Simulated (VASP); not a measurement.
# LiNbO3 (Pm-3m) in VASP: single point with HSE06

Aim: the single point of LiNbO3 with HSE06.

Program: VASP 6.6.1. These are calculated values, not measurements. Logs are shortened: lines on timing, memory, paths and dates and some standing lists are left out, and cuts for length are marked.

## 1. The cell of the first run

The structure is cubic, space group Pm-3m (No. 221). Conventional cell: a = 3.933 Å, b = 3.933 Å, c = 3.933 Å, α = 90.00°, β = 90.00°, γ = 90.00°. Li (site symmetry m-3m) has 12 O at 2.78 Å and 8 Nb at 3.41 Å within 3.7 Å. Within 2.6 Å of Nb (site symmetry m-3m) lie 6 O at 1.97 Å. O (site symmetry 4/mmm) has 2 Nb at 1.97 Å within 2.6 Å.

## 2. Single point, HSE06

POSCAR

```
LiNbO3
1.0
    3.9331683584      0.0000000000      0.0000000000
    0.0000000000      3.9331683584      0.0000000000
    0.0000000000      0.0000000000      3.9331683584
Li Nb O
1 1 3
Direct
    0.0000000000      0.0000000000      0.0000000000
    0.5000000000      0.5000000000      0.5000000000
    0.5000000000      0.5000000000      0.0000000000
    0.5000000000      0.0000000000      0.5000000000
    0.0000000000      0.5000000000      0.5000000000
```

INCAR.step1

```
  PREC = Accurate
  ENCUT = 520
  EDIFF = 1E-5
  ISMEAR = 0
  SIGMA = 0.01
  LREAL = False
  LASPH = True
  NELM = 60
  ALGO = Normal
  ISIF = 2
  LWAVE = True
  LCHARG = False
  GGA = PE
  NBANDS = 25
```

INCAR.step2

```
  PREC = Accurate
  ENCUT = 520
  EDIFF = 1E-7
  ISMEAR = 0
  SIGMA = 0.01
  LREAL = False
  LASPH = True
  NELM = 60
  ALGO = Normal
  ISIF = 2
  LWAVE = False
  LCHARG = False
  GGA = PE
  LHFCALC = True
  HFSCREEN = 0.2079
  PRECFOCK = Fast
  ISTART = 1
  NBANDS = 25
```

KPOINTS

```
Automatic mesh
0
Gamma
  4 4 4
```

Potentials or basis: VASP PAW PBE potentials, release 64 (Li_sv, Nb_sv, O).

On the command line:

```sh
cat potpaw_PBE.64/Li_sv/POTCAR potpaw_PBE.64/Nb_sv/POTCAR potpaw_PBE.64/O/POTCAR > POTCAR
cp INCAR.step1 INCAR
mpirun -np 1 vasp_std > vasp.out
cp INCAR.step2 INCAR
mpirun -np 1 vasp_std > vasp.out
```

OUTCAR:

```text
PREC = Accurate
   ENCUT = 520
   EDIFF = 1E-7
   ISMEAR = 0
   LREAL = False
   LASPH = True
   NELM = 60
   ISIF = 2
   GGA = PE
   LHFCALC = True
   HFSCREEN = 0.2079
   PRECFOCK = Fast
   ISTART = 1

 ion  position               nearest neighbor table
   1  0.000  0.000  0.000-
   2  0.500  0.500  0.500-   3 1.97   4 1.97   5 1.97   3 1.97   4 1.97   5 1.97
   3  0.500  0.500  0.000-   2 1.97   2 1.97
   4  0.500  0.000  0.500-   2 1.97   2 1.97
   5  0.000  0.500  0.500-   2 1.97   2 1.97

  LATTYP: Found a simple cubic cell.
 ALAT       =     3.9331683584

  Lattice vectors:

 A1 = (   3.9331683584,   0.0000000000,   0.0000000000)
 A2 = (   0.0000000000,   3.9331683584,   0.0000000000)
 A3 = (   0.0000000000,   0.0000000000,   3.9331683584)

Analysis of symmetry for initial positions (statically):
=====================================================================
 Subroutine PRICEL returns:
 Original cell was already a primitive cell.

 Routine SETGRP: Setting up the symmetry group for a
 simple cubic supercell.

 Subroutine GETGRP returns: Found 48 space group operations
 (whereof 48 operations were pure point group operations)
 out of a pool of 48 trial point group operations.

The static configuration has the point symmetry O_h .

Analysis of symmetry for dynamics (positions and initial velocities):
=====================================================================
 Subroutine PRICEL returns:
 Original cell was already a primitive cell.

 Routine SETGRP: Setting up the symmetry group for a
 simple cubic supercell.

 Subroutine GETGRP returns: Found 48 space group operations
 (whereof 48 operations were pure point group operations)
 out of a pool of 48 trial point group operations.

The dynamic configuration has the point symmetry O_h .

 Subroutine INISYM returns: Found 48 space group operations
 (whereof 48 operations are pure point group operations),
 and found     1 'primitive' translations

----------------------------------------------------------------------------------------

                                     Primitive cell

  volume of cell :      60.8454

  direct lattice vectors                    reciprocal lattice vectors
     3.933168358  0.000000000  0.000000000     0.254247952  0.000000000  0.000000000
     0.000000000  3.933168358  0.000000000     0.000000000  0.254247952  0.000000000
     0.000000000  0.000000000  3.933168358     0.000000000  0.000000000  0.254247952

  length of vectors
     3.933168358  3.933168358  3.933168358     0.254247952  0.254247952  0.254247952

  position of ions in fractional coordinates (direct lattice)
     0.000000000  0.000000000  0.000000000
     0.500000000  0.500000000  0.500000000
     0.500000000  0.500000000  0.000000000
     0.500000000  0.000000000  0.500000000
     0.000000000  0.500000000  0.500000000

  ion indices of the primitive-cell ions
   primitive index   ion index
                 1           1
                 2           2
                 3           3
                 4           4
                 5           5

----------------------------------------------------------------------------------------

 KPOINTS: Automatic mesh

Automatic generation of k-mesh.
 Grid dimensions read from file:
 generate k-points for:    4    4    4

 Generating k-lattice:

  Cartesian coordinates                     Fractional coordinates (reciprocal lattice)
     0.063561988  0.000000000  0.000000000     0.250000000  0.000000000  0.000000000
     0.000000000  0.063561988  0.000000000     0.000000000  0.250000000  0.000000000
     0.000000000  0.000000000  0.063561988     0.000000000  0.000000000  0.250000000

  Length of vectors
     0.063561988  0.063561988  0.063561988

  Shift w.r.t. Gamma in fractional coordinates (k-lattice)
     0.000000000  0.000000000  0.000000000

 Subroutine IBZKPT returns following result:
 ===========================================

 Found     10 irreducible k-points:

 Following reciprocal coordinates:
            Coordinates               Weight
  0.000000  0.000000  0.000000      1.000000
  0.250000  0.000000  0.000000      6.000000
  0.500000  0.000000  0.000000      3.000000
  0.250000  0.250000  0.000000     12.000000
  0.500000  0.250000  0.000000     12.000000
  0.500000  0.500000  0.000000      3.000000
  0.250000  0.250000  0.250000      8.000000
  0.500000  0.250000  0.250000     12.000000
  0.500000  0.500000  0.250000      6.000000
  0.500000  0.500000  0.500000      1.000000
   k-points           NKPTS =     10   k-points in BZ     NKDIM =     64   number of bands    NBANDS=     25
   number of dos      NEDOS =    301   number of ions     NIONS =      5
   total plane-waves  NPLWV =  27000
   dimension x,y,z NGX =    30 NGY =   30 NGZ =   30
   dimension x,y,z NGXF=    60 NGYF=   60 NGZF=   60
   ions per type =               1   1   3
   NGX,Y,Z   is equivalent  to a cutoff of  12.68, 12.68, 12.68 a.u.
   NGXF,Y,Z  is equivalent  to a cutoff of  25.36, 25.36, 25.36 a.u.
 SYSTEM =  unknown system
   PREC   = accura    normal or accurate (medium, high low for compatibility)
   ISTART =      1    job   : 0-new  1-cont  2-samecut
   ICHARG =      0    charge: 1-file 2-atom 10-const
   ISPIN  =      1    spin polarized calculation?
   LNONCOLLINEAR =      F non collinear calculations
   LSORBIT =      F    spin-orbit coupling
   LASPH  =      T    aspherical Exc in radial PAW
   ENCUT  =  520.0 eV  38.22 Ry    6.18 a.u.   7.31  7.31  7.31*2*pi/ulx,y,z
   NELM   =     60;   NELMIN=  2; NELMDL=  0     # of ELM steps
   EDIFF  = 0.1E-06   stopping-criterion for ELM
   LREAL  =      F    real-space projection
   EDIFFG = 0.1E-05   stopping-criterion for IOM
   NSW    =      0    number of steps for IOM
   IBRION =     -1    ionic relax: 0-MD 1-quasi-New 2-CG
   NFREE  =      0    steps in history (QN), initial steepest desc. (CG)
   ISIF   =      2    stress and relaxation
   ISYM   =      3    0-nonsym 1-usesym 2-fastsym
   POTIM  = 0.5000    time-step for ionic-motion
   TEBEG  =    0.0;   TEEND  =   0.0 temperature during run
   PSTRESS=    0.0 pullay stress
   NELECT =      34.0000    total number of electrons
   NUPDOWN=      -1.0000    fix difference up-down
   EMIN   =  10.00;   EMAX   =-10.00  energy-range for DOS
   EFERMI =   0.00;   METHOD = LEGACY
   ISMEAR =     0;   SIGMA  =   0.01  broadening in eV -4-tet -1-fermi 0-gaus
   EFERMI_NEDOS =   21; number of points for ismear=-14 and -15
   IALGO  =     38    algorithm
   IMIX   =      1    mixing-type and parameters
     AMIX     =   0.40;   BMIX     =  1.00
     AMIX_MAG =   1.60;   BMIX_MAG =  1.00
  volume/ion in A,a.u.               =      12.17        82.12
  Fermi-wavevector in a.u.,A,eV,Ry     =   1.348420  2.548145 24.738619  1.818237
  Thomas-Fermi vector in A             =   2.476091
   LORBIT       =      0    0 simple, 1 ext, 2 COOP (PROOUT), +10 PAW based schemes
   GGA     = PE    functional components
   LHFCALC =     T    Hartree Fock is set to
   PRECFOCK=fast      Normal, Fast or Accurate (Low or Medium for compatibility)
   ENCUT4O =  -1.0   cutoff for four orbital integrals eV
   NKREDX  =     1    reduce k-point grid by
   NKREDY  =     1    reduce k-point grid by
   NKREDZ  =     1    reduce k-point grid by
   AEXX    =    0.2500 exact exchange contribution
   HFSCREEN=    0.2079 screening length (either q_TF or 0.3 A-1)
   HFSCREENC=   0.2079 screening length for correlation (either q_TF or 0.3 A-1)
   ENCUTFOCK=  -1.0 apply spherical cutoff to Coloumb kernel
   IVDW    =     0    specifies the selected vdW correction
   LEPSILON=     F    determine dielectric tensor
   LRPA    =     F    only Hartree local field effects (RPA)
 non-spin polarized calculation
 Gauss-broadening in eV      SIGMA  =   0.01
  energy-cutoff  :      520.00
  volume of cell :       60.85
 maximum number of plane-waves:      1666
 NGX is ok and might be reduce to    30

 number of electron      33.9999990 magnetization

 Free energy of the ion-electron system (eV)
  ---------------------------------------------------
  ext. energy  EPLUGINS =         0.00000000
  ---------------------------------------------------
  free energy    TOTEN  =       -47.45708986 eV

  energy without entropy =      -47.45708986  energy(sigma->0) =      -47.45708986

 E-fermi :   2.4958     XC(G=0):  -8.2274

 val. band max:        2.3386750454   @ k =   0.5000   0.5000   0.5000
 cond. band min:       5.3110777997   @ k =   0.0000   0.0000   0.0000
 fundamental gap:      2.9724027543
 Fermi energy:         2.4958168705

 k-point     1 :       0.0000    0.0000    0.0000
  band No.  band energies     occupation
      1     -55.9469      2.00000
      2     -45.8813      2.00000
      3     -30.6126      2.00000
      4     -30.6126      2.00000
      5     -30.6126      2.00000
      6     -16.8197      2.00000
[... 17 lines left out ...]
     24      15.3396      0.00000
     25      15.3396      0.00000

 k-point     2 :       0.2500    0.0000    0.0000
  band No.  band energies     occupation
      1     -55.9451      2.00000
      2     -45.8812      2.00000
      3     -30.7127      2.00000
      4     -30.6075      2.00000
      5     -30.6075      2.00000
      6     -16.6652      2.00000
[... 17 lines left out ...]
     24      13.1711      0.00000
     25      14.9880      0.00000

 k-point     3 :       0.5000    0.0000    0.0000
  band No.  band energies     occupation
      1     -55.9433      2.00000
      2     -45.8810      2.00000
      3     -30.8098      2.00000
      4     -30.6025      2.00000
      5     -30.6025      2.00000
      6     -16.6108      2.00000
[... 17 lines left out ...]
     24      13.3300      0.00000
     25      14.7017      0.00000

 k-point     4 :       0.2500    0.2500    0.0000
  band No.  band energies     occupation
      1     -55.9432      2.00000
      2     -45.8810      2.00000
      3     -30.7079      2.00000
      4     -30.7074      2.00000
      5     -30.6024      2.00000
      6     -16.4884      2.00000
[... 17 lines left out ...]
     24      13.3096      0.00000
     25      13.6979      0.00000

 k-point     5 :       0.5000    0.2500    0.0000
  band No.  band energies     occupation
      1     -55.9414      2.00000
      2     -45.8809      2.00000
      3     -30.8047      2.00000
      4     -30.7026      2.00000
      5     -30.5974      2.00000
      6     -16.4427      2.00000
[... 17 lines left out ...]
     24      13.7494      0.00000
     25      13.8373      0.00000

 k-point     6 :       0.5000    0.5000    0.0000
  band No.  band energies     occupation
      1     -55.9396      2.00000
      2     -45.8806      2.00000
      3     -30.7997      2.00000
      4     -30.7997      2.00000
      5     -30.5923      2.00000
      6     -16.4024      2.00000
[... 17 lines left out ...]
     24      12.6251      0.00000
     25      13.1764      0.00000

 k-point     7 :       0.2500    0.2500    0.2500
  band No.  band energies     occupation
      1     -55.9414      2.00000
      2     -45.8809      2.00000
      3     -30.7030      2.00000
      4     -30.7023      2.00000
      5     -30.7022      2.00000
      6     -15.9660      2.00000
[... 17 lines left out ...]
     24      12.9152      0.00000
     25      13.6936      0.00000

 k-point     8 :       0.5000    0.2500    0.2500
  band No.  band energies     occupation
      1     -55.9396      2.00000
      2     -45.8807      2.00000
      3     -30.7996      2.00000
      4     -30.6977      2.00000
      5     -30.6972      2.00000
      6     -15.8538      2.00000
[... 17 lines left out ...]
     24      12.9067      0.00000
     25      14.2441      0.00000

 k-point     9 :       0.5000    0.5000    0.2500
  band No.  band energies     occupation
      1     -55.9378      2.00000
      2     -45.8805      2.00000
      3     -30.7944      2.00000
      4     -30.7944      2.00000
      5     -30.6923      2.00000
      6     -15.7417      2.00000
[... 17 lines left out ...]
     24      13.6771      0.00000
     25      13.9567      0.00000

 k-point    10 :       0.5000    0.5000    0.5000
  band No.  band energies     occupation
      1     -55.9359      2.00000
      2     -45.8803      2.00000
      3     -30.7893      2.00000
      4     -30.7892      2.00000
      5     -30.7892      2.00000
      6     -14.9743      2.00000
[... 17 lines left out ...]
     24      14.1730      0.00000
     25      15.9752      0.00000

------------------------ aborting loop because EDIFF is reached ----------------------------------------

  FORCE on cell =-STRESS in cart. coord.  units (eV):
  Direction    XX          YY          ZZ          XY          YZ          ZX
  --------------------------------------------------------------------------------------
  -------------------------------------------------------------------------------------
  Total       -1.2492956     -1.2492956     -1.2492956      0.0000000      0.0000000      0.0000000
  in kB      -32.8963862    -32.8963862    -32.8963862      0.0000000      0.0000000      0.0000000
  external PRESSURE =     -32.8963862 kB  Pullay stress =       0.0000000 kB

 VOLUME and BASIS-vectors are now :
 -----------------------------------------------------------------------------
  energy-cutoff  :      520.00
  volume of cell :       60.85
      direct lattice vectors                 reciprocal lattice vectors
     3.933168358  0.000000000  0.000000000     0.254247952  0.000000000  0.000000000
     0.000000000  3.933168358  0.000000000     0.000000000  0.254247952  0.000000000
     0.000000000  0.000000000  3.933168358     0.000000000  0.000000000  0.254247952

 POSITION                                       TOTAL-FORCE (eV/Angst)
 -----------------------------------------------------------------------------------
      0.00000      0.00000      0.00000         0.000000      0.000000      0.000000
      1.96658      1.96658      1.96658         0.000000      0.000000      0.000000
      1.96658      1.96658      0.00000         0.000000      0.000000      0.000000
      1.96658      0.00000      1.96658         0.000000      0.000000      0.000000
      0.00000      1.96658      1.96658         0.000000      0.000000      0.000000
 -----------------------------------------------------------------------------------
    total drift:                               -0.000000     -0.000000      0.000000

  FREE ENERGIE OF THE ION-ELECTRON SYSTEM (eV)
  ---------------------------------------------------
  free  energy   TOTEN  =       -47.4570898650 eV

  energy  without entropy=      -47.4570898650  energy(sigma->0) =      -47.45708986
```

It took 11 min on 1 thread of Intel Xeon Platinum 8259CL at 2.50GHz (Skylake/Cascade Lake), shared host; peak memory 0.28 GiB.

What came out:

* Free energy: -47.4571 eV
* Band gap on the k mesh: 2.97 eV (least direct gap 3.87 eV)

Caveat: the cutoff is under 1.25 times the usual one of these potentials, so pressure, stress and relaxed cells hold a basis-set (Pulay) error; the PAW data sets were made with another functional, which shifts forces and pressure a little.
